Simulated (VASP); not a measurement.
Here is a VASP 6.6.1 calculation.

The input INCAR:

```
SYSTEM = Lu
PREC = Accurate ; ENCUT = 510
EDIFF = 1E-6 ; ISMEAR = 0
SIGMA = 0.1 ; LREAL = .False.
LASPH = .True. ; NELM = 300
ALGO = All ; ISIF = 2
LWAVE = .False. ; LCHARG = .False.
GGA = PE ; NBANDS = 44
GGA_COMPAT = .False. ; ISEARCH = 1
KPAR = 4
```

Contents of KPOINTS:

```
Automatic mesh
0
Gamma
  10 10 10
  0 0 0
```

POSCAR

```
Lu
1.0
    4.7022947949      0.0000000000      0.0000000000
    0.0000000000      4.7022947949      0.0000000000
    0.0000000000      0.0000000000      4.7022947949
Lu
3
Direct
    0.5000000000      0.0000000000      0.0000000000
    0.0000000000      0.5000000000      0.0000000000
    0.0000000000      0.0000000000      0.5000000000
```

Potentials or basis: VASP PAW PBE potentials, release 64 (Lu).

Command:

```console
$ cat potpaw_PBE.64/Lu/POTCAR > POTCAR
$ mpirun -np 4 vasp_std > vasp.out
```

(1) What does it give for the pressure?

(2) Predict the band gap on the k mesh.

## Answers

(1) 0.1 GPa.

(2) zero (an odd number of electrons rules out a gap without spin polarisation).

Caveat: spin-orbit coupling is left out, which moves the levels of the heavy elements.

The PBE single point behind this (3 atoms in its input) needed 1.9 min of wall time on 4 MPI ranks of Intel Xeon Platinum 8259CL (Skylake/Cascade Lake). The host was shared, so the time is rough.
